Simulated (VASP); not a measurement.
# MgGeSb2 (P-4m2) in VASP: single point with PBE

Aim: the single point of MgGeSb2 with PBE.

Program: VASP 6.6.1. These are calculated values, not measurements. Logs are shortened: lines on timing, memory, paths and dates and some standing lists are left out, and cuts for length are marked.

### Step 1. The cell of the first run

It takes space group P-4m2 (No. 115, tetragonal). Conventional cell: a = 4.402 Å, b = 4.402 Å, c = 6.495 Å, α = 90.00°, β = 90.00°, γ = 90.00°. Within 3.7 Å of Mg (site symmetry -4m2) lie 4 Sb at 2.78 Å. Sb (site symmetry 2mm) has 2 Ge at 2.69 Å and 2 Mg at 2.78 Å within 3.6 Å. Ge (site symmetry -4m2) has 4 Sb at 2.69 Å within 3.6 Å.

### Step 2. Single point, PBE, non-collinear spin, zero start, spin-orbit coupling

Contents of INCAR:

```
SYSTEM = MgGeSb2
PREC     = Accurate       ! precision mode
ENCUT    = 520            ! plane-wave cutoff, eV
EDIFF    = 1E-6           ! SCF threshold, eV
ISMEAR   = -1             ! smearing method
SIGMA    = 0.02           ! smearing width, eV
LREAL    = .False.        ! projectors in reciprocal space
LASPH    = .True.         ! aspherical terms in the spheres
NELM     = 150            ! most SCF steps
ALGO     = Normal         ! electronic algorithm
ISIF     = 2              ! what is computed and relaxed
LWAVE    = .False.        ! write WAVECAR
LCHARG   = .False.        ! write CHGCAR
MAGMOM   = 0 0 0 0 0 0 0 0 0 0 0 0 ! initial moments
LORBIT   = 11             ! projections on sites
LSORBIT  = .True.         ! spin-orbit coupling
GGA_COMPAT= .False.      
LORBMOM  = .True.       
GGA      = PE             ! functional
NBANDS   = 40             ! bands
```

Contents of KPOINTS:

```
regular mesh
0
Gamma
  6 6 4
  0 0 0
```

Contents of POSCAR:

```
MgGeSb2
1.0
    4.4024110354      0.0000000000      0.0000000000
    0.0000000000      4.4024110354      0.0000000000
    0.0000000000      0.0000000000      6.4951828979
Mg Sb Ge
1 2 1
Direct
    0.0000000000      0.0000000000      0.0000000000
    0.0000000000      0.5000000000      0.2607511150
    0.5000000000      0.0000000000      0.7392488850
    0.5000000000      0.5000000000      0.5000000000
```

Potentials or basis: VASP PAW PBE potentials, release 64 (Mg, Sb, Ge_d).

Started as:

```
$ cat potpaw_PBE.64/Mg/POTCAR potpaw_PBE.64/Sb/POTCAR potpaw_PBE.64/Ge_d/POTCAR > POTCAR
$ mpirun -np 1 vasp_ncl > vasp.out
```

OUTCAR:

```text
SYSTEM = MgGeSb2
   PREC = Accurate
   ENCUT = 520
   EDIFF = 1E-6
   ISMEAR = -1
   LREAL = .False.
   LASPH = .True.
   NELM = 150
   ISIF = 2
   LORBIT = 11
   LSORBIT = .True.
   GGA = PE

 ion  position               nearest neighbor table
   1  0.000  0.000  0.000-   2 2.78   3 2.78   2 2.78   3 2.78
   2  0.000  0.500  0.261-   4 2.69   4 2.69   1 2.78   1 2.78
   3  0.500  0.000  0.739-   4 2.69   4 2.69   1 2.78   1 2.78
   4  0.500  0.500  0.500-   2 2.69   3 2.69   3 2.69   2 2.69

  LATTYP: Found a simple tetragonal cell.
 ALAT       =     4.4024110354
 C/A-ratio  =     1.4753694841

  Lattice vectors:

 A1 = (   4.4024110354,   0.0000000000,   0.0000000000)
 A2 = (   0.0000000000,   4.4024110354,   0.0000000000)
 A3 = (   0.0000000000,   0.0000000000,   6.4951828979)

Analysis of symmetry for initial positions (statically):
=====================================================================
 Subroutine PRICEL returns:
 Original cell was already a primitive cell.

 Routine SETGRP: Setting up the symmetry group for a
 simple tetragonal supercell.

 Subroutine GETGRP returns: Found  8 space group operations
 (whereof  8 operations were pure point group operations)
 out of a pool of 16 trial point group operations.

The static configuration has the point symmetry D_2d.

Analysis of symmetry for dynamics (positions and initial velocities):
=====================================================================
 Subroutine PRICEL returns:
 Original cell was already a primitive cell.

 Routine SETGRP: Setting up the symmetry group for a
 simple tetragonal supercell.

 Subroutine GETGRP returns: Found  8 space group operations
 (whereof  8 operations were pure point group operations)
 out of a pool of 16 trial point group operations.

The dynamic configuration has the point symmetry D_2d.

Analysis of structural, dynamic, and magnetic symmetry:
=====================================================================
 Subroutine PRICEL returns:
 Original cell was already a primitive cell.

 Routine SETGRP: Setting up the symmetry group for a
 simple tetragonal supercell.

 Subroutine GETGRP returns: Found  8 space group operations
 (whereof  8 operations were pure point group operations)
 out of a pool of 16 trial point group operations.

The overall configuration has the point symmetry D_2d.

 Subroutine INISYM returns: Found  8 space group operations
 (whereof  8 operations are pure point group operations),
 and found     1 'primitive' translations

----------------------------------------------------------------------------------------

                                     Primitive cell

  volume of cell :     125.8846

  direct lattice vectors                    reciprocal lattice vectors
     4.402411035  0.000000000  0.000000000     0.227148259  0.000000000  0.000000000
[... 1166 lines left out ...]
  free  energy   TOTEN  =       -14.5253792939 eV

  energy  without entropy=      -14.5246328907  energy(sigma->0) =      -14.52500609

 orbital moment (x)

 # of ion     p       d       tot
 ----------------------------------------
  1         0.000   0.000   0.000
  2         0.000  -0.000  -0.000
  3        -0.000   0.000  -0.000
  4         0.000   0.000   0.000
 ----------------------------------------
           -0.000  -0.000  -0.000

 orbital moment (y)

 # of ion     p       d       tot
 ----------------------------------------
  1        -0.000   0.000  -0.000
  2        -0.000   0.000  -0.000
  3         0.000  -0.000   0.000
  4        -0.000  -0.000  -0.000
 ----------------------------------------
           -0.000   0.000  -0.000

 orbital moment (z)

 # of ion     p       d       tot
 ----------------------------------------
  1         0.000   0.000   0.000
  2         0.000   0.000   0.000
  3         0.000   0.000   0.000
  4         0.000  -0.000  -0.000
 ----------------------------------------
            0.000   0.000   0.000

 Spin-Orbit-Coupling matrix elements

 Ion:    1  E_soc:     -0.0001447
 l=   1
     0.0000000    -0.0000255    -0.0000217
    -0.0000255     0.0000000    -0.0000255
    -0.0000217    -0.0000255     0.0000000
 l=   2
     0.0000000     0.0000000     0.0000000     0.0000000     0.0000000
     0.0000000     0.0000000    -0.0000000     0.0000001     0.0000001
     0.0000000    -0.0000000     0.0000000    -0.0000000     0.0000000
     0.0000000     0.0000001    -0.0000000     0.0000000     0.0000001
     0.0000000     0.0000001     0.0000000     0.0000001     0.0000000
 l=   3
     0.0000000     0.0000000     0.0000000     0.0000000     0.0000000     0.0000000     0.0000000
     0.0000000     0.0000000     0.0000000     0.0000000     0.0000000     0.0000000     0.0000000
     0.0000000     0.0000000     0.0000000     0.0000000     0.0000000     0.0000000     0.0000000
     0.0000000     0.0000000     0.0000000     0.0000000     0.0000000     0.0000000     0.0000000
[... 49 lines left out ...]
 l=   2
     0.0000000    -0.0001832     0.0000000    -0.0001832    -0.0007515
    -0.0001832     0.0000000    -0.0005590    -0.0001745    -0.0001768
     0.0000000    -0.0005590     0.0000000    -0.0005590     0.0000000
    -0.0001832    -0.0001745    -0.0005590     0.0000000    -0.0001768
    -0.0007515    -0.0001768     0.0000000    -0.0001768     0.0000000
 l=   3
     0.0000000     0.0000000     0.0000000     0.0000000     0.0000000     0.0000000     0.0000000
     0.0000000     0.0000000     0.0000000     0.0000000     0.0000000     0.0000000     0.0000000
     0.0000000     0.0000000     0.0000000     0.0000000     0.0000000     0.0000000     0.0000000
     0.0000000     0.0000000     0.0000000     0.0000000     0.0000000     0.0000000     0.0000000
     0.0000000     0.0000000     0.0000000     0.0000000     0.0000000     0.0000000     0.0000000
     0.0000000     0.0000000     0.0000000     0.0000000     0.0000000     0.0000000     0.0000000
     0.0000000     0.0000000     0.0000000     0.0000000     0.0000000     0.0000000     0.0000000

 total charge

# of ion       s       p       d       tot
------------------------------------------
    1        0.198   0.149   0.021   0.368
    2        1.141   1.330   0.020   2.490
    3        1.141   1.330   0.020   2.490
    4        1.160   1.077  10.014  12.250
--------------------------------------------------
tot          3.640   3.885  10.075  17.600

 magnetization (x)

# of ion       s       p       d       tot
------------------------------------------
    1        0.000   0.000   0.000   0.000
    2        0.000   0.000   0.000   0.000
    3        0.000   0.000   0.000   0.000
    4        0.000  -0.000   0.000  -0.000
--------------------------------------------------
tot          0.000  -0.000   0.000  -0.000

 magnetization (y)

# of ion       s       p       d       tot
------------------------------------------
    1        0.000  -0.000   0.000  -0.000
    2        0.000   0.000   0.000   0.000
    3       -0.000   0.000   0.000  -0.000
    4        0.000   0.000   0.000   0.000
--------------------------------------------------
tot         -0.000  -0.000   0.000  -0.000

 magnetization (z)

# of ion       s       p       d       tot
------------------------------------------
    1        0.000   0.000   0.000   0.000
    2        0.000   0.000  -0.000  -0.000
    3        0.000   0.000  -0.000  -0.000
    4        0.000   0.000   0.000   0.000
--------------------------------------------------
tot          0.000   0.000  -0.000   0.000
```

OSZICAR:

```text
N       E                     dE             d eps       ncg     rms          rms(c)
DAV:   1     0.211250318902E+03    0.21125E+03   -0.10696E+04  3568   0.171E+03
DAV:   2     0.183129863661E+02   -0.19294E+03   -0.18347E+03  3072   0.527E+02
DAV:   3    -0.129756131835E+02   -0.31289E+02   -0.30811E+02  3512   0.132E+02
DAV:   4    -0.146513302653E+02   -0.16757E+01   -0.16715E+01  3440   0.374E+01
DAV:   5    -0.146932917702E+02   -0.41962E-01   -0.41957E-01  3408   0.629E+00    0.473E+00
DAV:   6    -0.145632884042E+02    0.13000E+00   -0.13497E-01  3376   0.264E+00    0.285E+00
DAV:   7    -0.145239386906E+02    0.39350E-01   -0.90147E-02  3504   0.136E+00    0.172E+00
DAV:   8    -0.145242090813E+02   -0.27039E-03   -0.14040E-02  3440   0.572E-01    0.322E-01
DAV:   9    -0.145249625829E+02   -0.75350E-03   -0.27383E-03  3096   0.354E-01    0.905E-02
DAV:  10    -0.145252473721E+02   -0.28479E-03   -0.47736E-04  3392   0.158E-01    0.297E-02
DAV:  11    -0.145253629240E+02   -0.11555E-03   -0.12210E-04  3056   0.545E-02    0.146E-02
DAV:  12    -0.145253776495E+02   -0.14725E-04   -0.17420E-05  3112   0.257E-02    0.768E-03
DAV:  13    -0.145253787135E+02   -0.10640E-05   -0.11569E-06  2792   0.605E-03    0.425E-03
DAV:  14    -0.145253792939E+02   -0.58041E-06   -0.11615E-06  2600   0.807E-03
   1 F= -.14525379E+02 E0= -.14525006E+02  d E =-.746403E-03  mag=     0.0000    -0.0000    -0.0000
```

stdout:

```text
POSCAR found type information on POSCAR MgSbGe
 POSCAR found :  3 types and       4 ions
 scaLAPACK will be used
 LDA part: xc-table for (Slater+PW92), standard interpolation
 POSCAR, INCAR and KPOINTS ok, starting setup
 FFT: planning ... GRIDC
 FFT: planning ... GRID_SOFT
 FFT: planning ... GRID
 WAVECAR not read
 entering main loop
```

Wall time 6 min (1 thread of Intel Xeon 8481C, shared host); peak memory 0.65 GiB.

What came out:

```yaml
Free_energy: -14.5254 eV
Pressure: 1.5 GPa
Largest_force: 0.104 eV/Å
Net_moment: 0.00 μB per cell
Valence_electrons_inside_the_program's_atomic_spheres: Mg 0.37; Sb 2.49; Ge 12.25
```

Forces in eV/Å, atoms in the order of the input:
```
Mg   0.000  0.000  0.000
Sb   0.000  0.000 -0.104
Sb   0.000  0.000  0.104
Ge   0.000  0.000  0.000
```

Moments on the atoms (μB; x, y, z):
```
Mg  0.00 0.00 0.00
Sb  0.00 0.00 0.00
Sb  0.00 0.00 0.00
Ge  0.00 0.00 0.00
```
